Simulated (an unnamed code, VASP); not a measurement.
Two plane-wave programs on ScAl2Sb2As

The input INCAR:

```
SYSTEM = ScAl2Sb2As
PREC     = Accurate       ! precision mode
ENCUT    = 520            ! plane-wave cutoff, eV
EDIFF    = 1E-7           ! SCF threshold, eV
ISMEAR   = 0              ! smearing method
SIGMA    = 0.1            ! smearing width, eV
LREAL    = .FALSE.        ! projectors in reciprocal space
LASPH    = .TRUE.         ! aspherical terms in the spheres
NELM     = 150            ! most SCF steps
ALGO     = Normal         ! electronic algorithm
ISIF     = 2              ! what is computed and relaxed
LWAVE    = .FALSE.        ! write WAVECAR
LCHARG   = .FALSE.        ! write CHGCAR
ISPIN    = 2              ! spin polarisation
MAGMOM   = 1 0 0 0 0 0    ! initial moments
LORBIT   = 11             ! projections on sites
LMAXMIX  = 4              ! l up to which the mixer works
GGA      = PE             ! functional
NBANDS   = 29             ! bands
```

Contents of KPOINTS:

```
Automatic mesh
0
G
  4 4 4
  0 0 0
```

File POSCAR:

```
ScAl2Sb2As
1.0
    3.9019505234     -4.8749158279      0.0000000000
    3.9019505234      4.8749158279      0.0000000000
    0.0000000000      0.0000000000      4.0907893225
Sc Al Sb As
1 2 2 1
Direct
    0.0000000000      0.0000000000      0.0000000000
    0.5000000000      0.0000000000      0.5000000000
    0.0000000000      0.5000000000      0.5000000000
    0.7101866839      0.2898133161      0.0000000000
    0.2898133161      0.7101866839      0.0000000000
    0.5000000000      0.5000000000      0.5000000000
```

Input for the unnamed code:

```yaml
crystal:
  lattice:
    - [3.9019505234, -4.8749158279, 0.0]
    - [3.9019505234, 4.8749158279, 0.0]
    - [0.0, 0.0, 4.0907893225]
  atoms:
    - { symbol: Sc, position: [0.0, 0.0, 0.0], spin: 1.0 }
    - { symbol: Al, position: [0.5, 0.0, 0.5] }
    - { symbol: Al, position: [0.0, 0.5, 0.5] }
    - { symbol: Sb, position: [0.7101866839, 0.2898133161, 0.0] }
    - { symbol: Sb, position: [0.2898133161, 0.7101866839, 0.0] }
    - { symbol: As, position: [0.5, 0.5, 0.5] }
basis:
  ecutwfc: 420
kpoints:
  mp_grid: { grid: [4, 4, 4] }
hamiltonian:
  xc: pbe
scf:
  occupations: { method: gaussian, width: 0.1 }
  lower_state_search: "off"
output:
  forces: true
  stress: true
  eigenvalues: true
  populations: true
magnetization:
  spin_polarized: true
```

Change from the starting cell: species swapped into the CeB2Ru2Rh type (Cmmm, No. 65).

Alike in both runs: task single point; functional PBE; k mesh 4 × 4 × 4; occupations gaussian, width 0.1 eV; collinear spin.

```csv
,VASP,unnamed code
version,VASP 6.6.1,unnamed code
potentials or method,"VASP PAW PBE potentials, release 64 (Sc_sv, Al, Sb, As)","scalar-relativistic, plane waves, PAW"
plane-wave cutoff (eV),520,420
valence electrons in the cell,32,62
```

|  | VASP | unnamed code | unnamed code less VASP |
| --- | --- | --- | --- |
| gap on the k mesh at the Fermi level (eV) | none | none | - |
| pressure (GPa) | 0.0 | -0.1 | -0.10 |
| traceless stress, the component that is largest in VASP (GPa) | -0.96 | -0.94 | +0.025 |
| rms of the force components (eV/Å) | 0.043 | 0.038 | -0.0050 |
| net moment per atom (μB) | 0.00 | 0.00 | 0.000 |

Atom by atom the forces differ by 0.005 eV/Å (rms over components). A gap of «none» marks a metal or a gap that the smearing closes. With one functional, cell and mesh, what is left measures potentials, basis and numerics. VASP's potentials hold 32 valence electrons a cell and the unnamed code's 62, so a difference there can come from the potentials and not from the codes. The unnamed code's warnings: seeded moment not kept.

The k mesh is coarse, so the values compare programs but aren't converged. Neither program's run includes spin-orbit coupling.

Cost of the runs:

|  | unnamed code | VASP |
| --- | --- | --- |
| wall time | 17 s | not given |
| run on | 1 thread | 1 core |
| processor | Intel Xeon Gold 6455B (Sapphire Rapids) | virtual AMD Turin |
| launch command | `dft run input.yaml --threads 1 --pin off --max-ram 2560MiB --backend cpu --events-out ev --progress --plain --runs-dir out` | `mpirun -np 1 vasp_std > vasp.out` |

Each time is that of a single run on a shared host, so it is rough. A run may also have computed things that aren't shown. The unnamed code was a development build. These times show the scale of the cost.
